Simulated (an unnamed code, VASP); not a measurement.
# Two plane-wave programs on Be7Te

```
Be Te
1.0
     3.88257    0.00000    0.00000
    -1.94129    3.36241    0.00000
     0.00000    0.00000   14.25155
Be Te
14 2
Direct
  0.00449 0.33900 0.19006
  0.33333 0.66667 0.32296
  0.66100 0.66550 0.19006
  0.33450 0.99551 0.19006
  0.66550 0.00449 0.80994
  0.66667 0.33333 0.67704
  0.99551 0.66100 0.80994
  0.33900 0.33450 0.80994
  0.33374 0.00049 0.93711
  0.00049 0.66674 0.06289
  0.33326 0.33374 0.06289
  0.99951 0.33326 0.93711
  0.66626 0.99951 0.06289
  0.66674 0.66626 0.93711
  0.00000 0.00000 0.60986
  0.00000 0.00000 0.39014
```

Alike in both runs: functional PBE; k mesh 12 × 12 × 4; occupations gaussian, width 0.1 eV; no spin polarisation.

The unnamed code relaxed the structure, and its values are those at the end. VASP's run is a single point on that final structure, the one shown.

|  | VASP | unnamed code |
| --- | --- | --- |
| version | VASP 6.6.1 | unnamed code |
| potentials or method | VASP PAW PBE potentials, release 64 (Be, Te) | scalar-relativistic, plane waves, PAW |
| plane-wave cutoff (eV) | 520 | 420 |
| valence electrons in the cell | 40 | 60 |

```tsv
	VASP	unnamed code	unnamed code less VASP
gap on the k mesh at the Fermi level (eV)	none	none	-
pressure (GPa)	0.1	0.0	-0.13
rms of the force components (eV/Å)	0.007	0.002	-0.0045
```

A gap of «none» marks a metal or a gap that the smearing closes. VASP's potentials hold 40 valence electrons a cell and the unnamed code's 60, so a difference there can come from the potentials and not from the codes.

Neither program's run includes spin-orbit coupling.

Cost of the runs:

|  | unnamed code | VASP |
| --- | --- | --- |
| wall time | 165 s | not given |
| run on | 1 thread | 1 core |
| processor | Intel Xeon at 2.7 GHz | Intel Xeon 8259CL |
| launch command | `dft run input.yaml --threads 1 --pin off --max-ram 2560MiB --backend cpu --events-out ev --progress --plain --runs-dir out` | `mpirun -np 1 vasp_std > vasp.out` |

Each time is that of a single run on a host shared with other jobs, which can slow it. The unnamed code's time covers its whole relaxation, of 3 steps. The unnamed code was a development build. These times show the scale of the cost.
